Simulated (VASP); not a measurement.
# Hf2Ge3 (P6/mmm) in VASP: single point with PBE

Aim: the single point of Hf2Ge3 with PBE.

Everything below comes from runs of VASP 6.6.1. Logs are shortened: lines on timing, memory, paths and dates and some standing lists are left out, and cuts for length are marked.

### Step 1. The cell of the first run

The structure is hexagonal, space group P6/mmm (No. 191). Conventional cell: a = 5.267 Å, b = 5.267 Å, c = 5.672 Å, α = 90.00°, β = 90.00°, γ = 120.00°. Hf (site symmetry 6mm) has 2 Hf at 2.66 to 3.01 Å and 6 Ge at 2.95 Å within 3.5 Å. Ge (site symmetry mmm) has 4 Ge at 2.63 Å and 4 Hf at 2.95 Å within 3.5 Å.

### Step 2. Single point, PBE

INCAR reads:

```
SYSTEM = Hf2Ge3
  ALGO = Normal
  EDIFF = 1E-6
  ENCUT = 500
  GGA = PE
  GGA_COMPAT = .False.
  ISIF = 2
  ISMEAR = 0
  LASPH = .True.
  LCHARG = .False.
  LREAL = .False.
  LWAVE = .False.
  NBANDS = 39
  NELM = 120
  PREC = Accurate
  SIGMA = 0.1
```

KPOINTS reads:

```
k-points
0
Gamma
  12 12 8
  0 0 0
```

POSCAR reads:

```
Hf2Ge3
1.0
    5.2673465146      0.0000000000      0.0000000000
   -2.6336732573      4.5616558922      0.0000000000
    0.0000000000      0.0000000000      5.6723730011
Hf Ge
2 3
Direct
    0.0000000000      0.0000000000      0.7343539720
    0.0000000000      0.0000000000      0.2656460280
    0.5000000000      0.0000000000      0.5000000000
    0.0000000000      0.5000000000      0.5000000000
    0.5000000000      0.5000000000      0.5000000000
```

Potentials or basis: VASP PAW PBE potentials, release 64 (Hf_pv, Ge_d).

The run is started by

```bash
cat potpaw_PBE.64/Hf_pv/POTCAR potpaw_PBE.64/Ge_d/POTCAR > POTCAR
mpirun -np 1 vasp_std > vasp.out
```

OUTCAR:

```text
SYSTEM = Hf2Ge3
   EDIFF = 1E-6
   ENCUT = 500
   GGA = PE
   ISIF = 2
   ISMEAR = 0
   LASPH = .True.
   LREAL = .False.
   NELM = 120
   PREC = Accurate

 ion  position               nearest neighbor table
   1  0.000  0.000  0.734-   2 2.66   3 2.95   3 2.95   5 2.95   4 2.95   4 2.95   5 2.95   2 3.01

   2  0.000  0.000  0.266-   1 2.66   3 2.95   3 2.95   5 2.95   4 2.95   4 2.95   5 2.95   1 3.01

   3  0.500  0.000  0.500-   4 2.63   5 2.63   5 2.63   4 2.63   1 2.95   1 2.95   2 2.95   2 2.95

   4  0.000  0.500  0.500-   5 2.63   5 2.63   3 2.63   3 2.63   1 2.95   2 2.95   1 2.95   2 2.95

   5  0.500  0.500  0.500-   4 2.63   4 2.63   3 2.63   3 2.63   1 2.95   2 2.95   1 2.95   2 2.95

  LATTYP: Found a hexagonal cell.
 ALAT       =     5.2673465146
 C/A-ratio  =     1.0768938374

  Lattice vectors:

 A1 = (   5.2673465146,   0.0000000000,   0.0000000000)
 A2 = (  -2.6336732573,   4.5616558922,   0.0000000000)
 A3 = (   0.0000000000,   0.0000000000,   5.6723730011)

Analysis of symmetry for initial positions (statically):
=====================================================================
 Subroutine PRICEL returns:
 Original cell was already a primitive cell.

 Routine SETGRP: Setting up the symmetry group for a
 hexagonal supercell.

 Subroutine GETGRP returns: Found 24 space group operations
 (whereof 24 operations were pure point group operations)
 out of a pool of 24 trial point group operations.

The static configuration has the point symmetry D_6h.

Analysis of symmetry for dynamics (positions and initial velocities):
=====================================================================
 Subroutine PRICEL returns:
 Original cell was already a primitive cell.

 Routine SETGRP: Setting up the symmetry group for a
 hexagonal supercell.

 Subroutine GETGRP returns: Found 24 space group operations
 (whereof 24 operations were pure point group operations)
 out of a pool of 24 trial point group operations.

The dynamic configuration has the point symmetry D_6h.

 Subroutine INISYM returns: Found 24 space group operations
 (whereof 24 operations are pure point group operations),
 and found     1 'primitive' translations

----------------------------------------------------------------------------------------

                                     Primitive cell

  volume of cell :     136.2948

  direct lattice vectors                    reciprocal lattice vectors
     5.267346515  0.000000000  0.000000000     0.189848911  0.109609320  0.000000000
    -2.633673257  4.561655892  0.000000000     0.000000000  0.219218640  0.000000000
     0.000000000  0.000000000  5.672373001     0.000000000  0.000000000  0.176293061

  length of vectors
     5.267346515  5.267346515  5.672373001     0.219218640  0.219218640  0.176293061

  position of ions in fractional coordinates (direct lattice)
     0.000000000  0.000000000  0.734353972
     0.000000000  0.000000000  0.265646028
     0.500000000  0.000000000  0.500000000
     1.000000000  0.500000000  0.500000000
     0.500000000  0.500000000  0.500000000

  ion indices of the primitive-cell ions
   primitive index   ion index
                 1           1
                 2           2
                 3           3
                 4           4
                 5           5

----------------------------------------------------------------------------------------

 KPOINTS: k-points

Automatic generation of k-mesh.
 Grid dimensions read from file:
 generate k-points for:   12   12    8

 Generating k-lattice:

  Cartesian coordinates                     Fractional coordinates (reciprocal lattice)
     0.015820743  0.009134110  0.000000000     0.083333333  0.000000000  0.000000000
     0.000000000  0.018268220  0.000000000     0.000000000  0.083333333  0.000000000
     0.000000000  0.000000000  0.022036633     0.000000000  0.000000000  0.125000000

  Length of vectors
     0.018268220  0.018268220  0.022036633

  Shift w.r.t. Gamma in fractional coordinates (k-lattice)
     0.000000000  0.000000000  0.000000000

 Subroutine IBZKPT returns following result:
 ===========================================

 Found     95 irreducible k-points:

 Following reciprocal coordinates:
            Coordinates               Weight
  0.000000  0.000000  0.000000      1.000000
  0.083333  0.000000  0.000000      6.000000
  0.166667  0.000000  0.000000      6.000000
  0.250000  0.000000  0.000000      6.000000
  0.333333  0.000000  0.000000      6.000000
  0.416667  0.000000  0.000000      6.000000
[... 16 lines left out ...]
  0.250000  0.000000  0.125000     12.000000
  0.333333  0.000000  0.125000     12.000000
 [... further k-points ...]
   k-points           NKPTS =     95   k-points in BZ     NKDIM =     95   number of bands    NBANDS=     39
   number of dos      NEDOS =    301   number of ions     NIONS =      5
   total plane-waves  NPLWV =  67200
   dimension x,y,z NGX =    40 NGY =   40 NGZ =   42
   dimension x,y,z NGXF=    80 NGYF=   80 NGZF=   84
   ions per type =               2   3
   NGX,Y,Z   is equivalent  to a cutoff of  12.62, 12.62, 12.31 a.u.
   NGXF,Y,Z  is equivalent  to a cutoff of  25.25, 25.25, 24.62 a.u.
 SYSTEM =  Hf2Ge3
   PREC   = accura    normal or accurate (medium, high low for compatibility)
   ISTART =      0    job   : 0-new  1-cont  2-samecut
   ICHARG =      2    charge: 1-file 2-atom 10-const
   ISPIN  =      1    spin polarized calculation?
   LNONCOLLINEAR =      F non collinear calculations
   LSORBIT =      F    spin-orbit coupling
   LASPH  =      T    aspherical Exc in radial PAW
   ENCUT  =  500.0 eV  36.75 Ry    6.06 a.u.   9.60  9.60 10.34*2*pi/ulx,y,z
   NELM   =    120;   NELMIN=  2; NELMDL= -5     # of ELM steps
   EDIFF  = 0.1E-05   stopping-criterion for ELM
   LREAL  =      F    real-space projection
   EDIFFG = 0.1E-04   stopping-criterion for IOM
   NSW    =      0    number of steps for IOM
   IBRION =     -1    ionic relax: 0-MD 1-quasi-New 2-CG
   NFREE  =      0    steps in history (QN), initial steepest desc. (CG)
   ISIF   =      2    stress and relaxation
   ISYM   =      2    0-nonsym 1-usesym 2-fastsym
   POTIM  = 0.5000    time-step for ionic-motion
   TEBEG  =    0.0;   TEEND  =   0.0 temperature during run
   PSTRESS=    0.0 pullay stress
   NELECT =      62.0000    total number of electrons
   NUPDOWN=      -1.0000    fix difference up-down
   EMIN   =  10.00;   EMAX   =-10.00  energy-range for DOS
   EFERMI =   0.00;   METHOD = LEGACY
   ISMEAR =     0;   SIGMA  =   0.10  broadening in eV -4-tet -1-fermi 0-gaus
   EFERMI_NEDOS =   21; number of points for ismear=-14 and -15
   IALGO  =     38    algorithm
   IMIX   =      4    mixing-type and parameters
     AMIX     =   0.40;   BMIX     =  1.00
     AMIX_MAG =   1.60;   BMIX_MAG =  1.00
  volume/ion in A,a.u.               =      27.26       183.95
  Fermi-wavevector in a.u.,A,eV,Ry     =   1.259058  2.379274 21.568316  1.585227
  Thomas-Fermi vector in A             =   2.392637
   LORBIT       =      0    0 simple, 1 ext, 2 COOP (PROOUT), +10 PAW based schemes
   GGA     = PE    functional components
   LHFCALC =     F    Hartree Fock is set to
   AEXX    =    0.0000 exact exchange contribution
   IVDW    =     0    specifies the selected vdW correction
   LEPSILON=     F    determine dielectric tensor
   LRPA    =     F    only Hartree local field effects (RPA)
 non-spin polarized calculation
 Gauss-broadening in eV      SIGMA  =   0.10
  energy-cutoff  :      500.00
  volume of cell :      136.29
 maximum number of plane-waves:      3500
 NGX is ok and might be reduce to    40

 number of electron      61.9999983 magnetization

 Free energy of the ion-electron system (eV)
  ---------------------------------------------------
  ext. energy  EPLUGINS =         0.00000000
  ---------------------------------------------------
  free energy    TOTEN  =       -30.06732950 eV

  energy without entropy =      -30.04478723  energy(sigma->0) =      -30.05605837

 E-fermi :   3.5039     XC(G=0):  -9.3984

 val. band max:        3.5006105501   @ k =   0.0833   0.0833   0.1250
 cond. band min:       3.5127449949   @ k =   0.2500   0.0000   0.2500
 fundamental gap:      0.0121344448
 Fermi energy:         3.5038796383

 k-point     1 :       0.0000    0.0000    0.0000
  band No.  band energies     occupation
      1     -28.3915      2.00000
      2     -27.9216      2.00000
      3     -27.9216      2.00000
      4     -27.7620      2.00000
      5     -27.7620      2.00000
      6     -27.1151      2.00000
[... 31 lines left out ...]
     38       7.7997      0.00000
     39       7.7997      0.00000

 k-point     2 :       0.0833    0.0000    0.0000
  band No.  band energies     occupation
      1     -28.3914      2.00000
      2     -27.9220      2.00000
      3     -27.9218      2.00000
      4     -27.7619      2.00000
      5     -27.7619      2.00000
      6     -27.1151      2.00000
[... 31 lines left out ...]
     38       7.6829      0.00000
     39       7.7699      0.00000

 k-point     3 :       0.1667    0.0000    0.0000
  band No.  band energies     occupation
      1     -28.3911      2.00000
      2     -27.9230      2.00000
      3     -27.9221      2.00000
      4     -27.7619      2.00000
      5     -27.7617      2.00000
      6     -27.1151      2.00000
[... 31 lines left out ...]
     38       7.4198      0.00000
     39       7.5784      0.00000

 k-point     4 :       0.2500    0.0000    0.0000
  band No.  band energies     occupation
      1     -28.3906      2.00000
      2     -27.9243      2.00000
      3     -27.9225      2.00000
      4     -27.7617      2.00000
      5     -27.7615      2.00000
      6     -27.1152      2.00000
[... 31 lines left out ...]
     38       7.0065      0.00000
     39       7.7000      0.00000
[... 754 lines left out ...]
     38       7.0269      0.00000
     39       7.5300      0.00000

 k-point    23 :       0.2500    0.0000    0.1250
  band No.  band energies     occupation
      1     -28.3576      2.00000
      2     -27.9203      2.00000
      3     -27.9186      2.00000
      4     -27.7659      2.00000
      5     -27.7656      2.00000
      6     -27.1546      2.00000
[... 31 lines left out ...]
     38       6.9672      0.00000
     39       7.0649      0.00000

 k-point    24 :       0.3333    0.0000    0.1250
  band No.  band energies     occupation
      1     -28.3571      2.00000
      2     -27.9217      2.00000
      3     -27.9190      2.00000
      4     -27.7658      2.00000
      5     -27.7654      2.00000
      6     -27.1547      2.00000
[... 31 lines left out ...]
     38       6.2810      0.00000
     39       6.8391      0.00000

 [... further k-points ...]

------------------------ aborting loop because EDIFF is reached ----------------------------------------

  FORCE on cell =-STRESS in cart. coord.  units (eV):
  Direction    XX          YY          ZZ          XY          YZ          ZX
  --------------------------------------------------------------------------------------
  -------------------------------------------------------------------------------------
  Total       -0.1677697     -0.1677697     -0.3366047      0.0000000      0.0000000      0.0000000
  in kB       -1.9721731     -1.9721731     -3.9568675      0.0000000      0.0000000      0.0000000
  external PRESSURE =      -2.6337379 kB  Pullay stress =       0.0000000 kB

 VOLUME and BASIS-vectors are now :
 -----------------------------------------------------------------------------
  energy-cutoff  :      500.00
  volume of cell :      136.29
      direct lattice vectors                 reciprocal lattice vectors
     5.267346515  0.000000000  0.000000000     0.189848911  0.109609320  0.000000000
    -2.633673257  4.561655892  0.000000000     0.000000000  0.219218640  0.000000000
     0.000000000  0.000000000  5.672373001     0.000000000  0.000000000  0.176293061

 POSITION                                       TOTAL-FORCE (eV/Angst)
 -----------------------------------------------------------------------------------
      0.00000      0.00000      4.16553        -0.000000      0.000000     -0.096792
      0.00000      0.00000      1.50684        -0.000000     -0.000000      0.096792
      2.63367      0.00000      2.83619         0.000000     -0.000000      0.000000
     -1.31684      2.28083      2.83619         0.000000     -0.000000      0.000000
      1.31684      2.28083      2.83619         0.000000     -0.000000      0.000000
 -----------------------------------------------------------------------------------
    total drift:                               -0.000000      0.000000     -0.000000

  FREE ENERGIE OF THE ION-ELECTRON SYSTEM (eV)
  ---------------------------------------------------
  free  energy   TOTEN  =       -30.0673295044 eV

  energy  without entropy=      -30.0447872323  energy(sigma->0) =      -30.05605837
```

Wall time 6.6 min (1 thread of Oxide Virtual Turin-like, shared host); peak memory 0.48 GiB.

Results:

```
Free energy            : -30.0673 eV
Pressure               : -0.3 GPa
Largest force          : 0.097 eV/Å
Band gap on the k mesh : zero (bands 31 and 32 overlap by 1.08 eV)
```

Forces on the atoms (eV/Å):
```
Hf   0.000  0.000 -0.097
Hf   0.000  0.000  0.097
Ge   0.000  0.000  0.000
Ge   0.000  0.000  0.000
Ge   0.000  0.000  0.000
```

Caveat: spin-orbit coupling is left out, which moves the levels of the heavy elements.
